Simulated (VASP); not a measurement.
Wanted: the native input for a VASP 6.6.1 run.

| Property | Result |
| --- | --- |
| Task | single point |
| Functional | r2SCAN |
| Potentials or basis | VASP PAW PBE potentials, release 64 (Na_pv, I) |
| Cutoff | 550 eV |
| k mesh | 6 × 6 × 6 |
| Occupations | gaussian, width 0.02 eV |
| Spin | no spin polarisation |
| Dipole correction | no |
| Further INCAR settings | ALGO = Normal; EDIFF = 1e-06; NBANDS = 14 |

The system is NaI.

```
Na I
1.0
     0.00000    3.22485    3.22485
     3.22485    0.00000    3.22485
     3.22485    3.22485    0.00000
Na I
1 1
Direct
  0.00000 0.00000 0.00000
  0.50000 0.50000 0.50000
```

The input as run:

POSCAR

```
NaI
1.0
    0.0000000000      3.2248492099      3.2248492099
    3.2248492099      0.0000000000      3.2248492099
    3.2248492099      3.2248492099      0.0000000000
Na I
1 1
Direct
    0.0000000000      0.0000000000      0.0000000000
    0.5000000000      0.5000000000      0.5000000000
```

INCAR.step1

```
SYSTEM = NaI
PREC = Accurate ; ENCUT = 550
ISMEAR = 0 ; SIGMA = 0.02
LREAL = .FALSE. ; LASPH = .TRUE.
NELM = 120 ; NBANDS = 14
GGA = PE ; ALGO = Normal
EDIFF = 1E-5 ; LWAVE = .TRUE.
LCHARG = .FALSE. ; GGA_COMPAT = .FALSE.
```

INCAR.step2

```
SYSTEM = NaI
PREC = Accurate ; ENCUT = 550
EDIFF = 1E-6 ; ISMEAR = 0
SIGMA = 0.02 ; LREAL = .FALSE.
LASPH = .TRUE. ; NELM = 120
ALGO = Normal ; ISIF = 2
LWAVE = .FALSE. ; LCHARG = .FALSE.
METAGGA = R2SCAN ; LMIXTAU = .TRUE.
NBANDS = 14 ; ISTART = 1
GGA_COMPAT = .FALSE.
```

KPOINTS

```
Automatic mesh
0
G
  6 6 6
  0 0 0
```

Potentials or basis: VASP PAW PBE potentials, release 64 (Na_pv, I).

Launch:

```console
$ cat potpaw_PBE.64/Na_pv/POTCAR potpaw_PBE.64/I/POTCAR > POTCAR
$ cp INCAR.step1 INCAR
$ mpirun -np 1 vasp_std > vasp.out
$ cp INCAR.step2 INCAR
$ mpirun -np 1 vasp_std > vasp.out
```

It gave:

| Property | Result |
| --- | --- |
| Pressure | 0.0 GPa |
| Band gap on the k mesh | 4.47 eV |

Caveat: the PAW data sets were made with another functional, which shifts forces and pressure a little; spin-orbit coupling is left out, which moves the levels of the heavy elements.

It used 73 s of CPU time on 1 thread of Intel(R) Xeon(R) Processor (Emerald Rapids), with other jobs on the host.
